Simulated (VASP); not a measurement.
CaHOs:

```
Ca H Os
1.0
     3.08646    0.00000    0.00000
     0.00000    3.08646    0.00000
     0.00000    0.00000    4.95928
Ca H Os
1 1 1
Direct
  0.00000 0.00000 0.00000
  0.50000 0.50000 0.00000
  0.00000 0.00000 0.50000
```

The cell was generated, and may not be a known phase.

```yaml
Program: VASP 6.6.1
Task: relaxation of cell and atoms
Functional: PBE
Potentials_or_basis: VASP PAW PBE potentials, release 64 (Ca_sv, H, Os)
Cutoff: 600 eV
k_mesh: 6 × 6 × 4
Occupations: gaussian, width 0.1 eV
Spin: no spin polarisation
```

At the start: pressure 2.8 GPa; volume 15.75 Å³/atom.

Problem. How do energy, volume and symmetry change on relaxing?

Solution. Over 7 steps the energy falls by 453.3 meV/atom and the volume is 15.65 Å³/atom (-0.6 %); space group P4/mmm (No. 123, to 0.1 Å) before and after.

The path:
```
step  energy change (eV)  largest force (eV/Å)  pressure (GPa)  volume (Å³)
   1              0.0000                0.0000            2.82        47.24
   2             -1.3070                0.0000           -2.60        48.44
   3             -1.3444                0.0000           -2.53        48.51
   4             -1.3476                0.0000           -2.45        48.52
   5             -1.3587                0.0000            0.45        46.76
   6             -1.3593                0.0000           -0.12        47.08
   7             -1.3599                0.0000            0.00        46.96
```

Final structure:
```
Ca H Os
1.0
     2.83402    0.00000    0.00000
     0.00000    2.83402    0.00000
     0.00000    0.00000    5.84745
Ca H Os
1 1 1
Direct
  0.00000 0.00000 0.00000
  0.50000 0.50000 0.00000
  0.00000 0.00000 0.50000
```

Caveat: a cell axis changed by over 15 % at a fixed basis, so the end point is rough.

The PBE cell relaxation behind this (3 atoms in its input) took 4.8 min of wall time on one MPI rank of Intel Xeon 8481C. Launch command: `mpirun -np 1 vasp_std > vasp.out`. The host was shared with other jobs, which can slow a run.
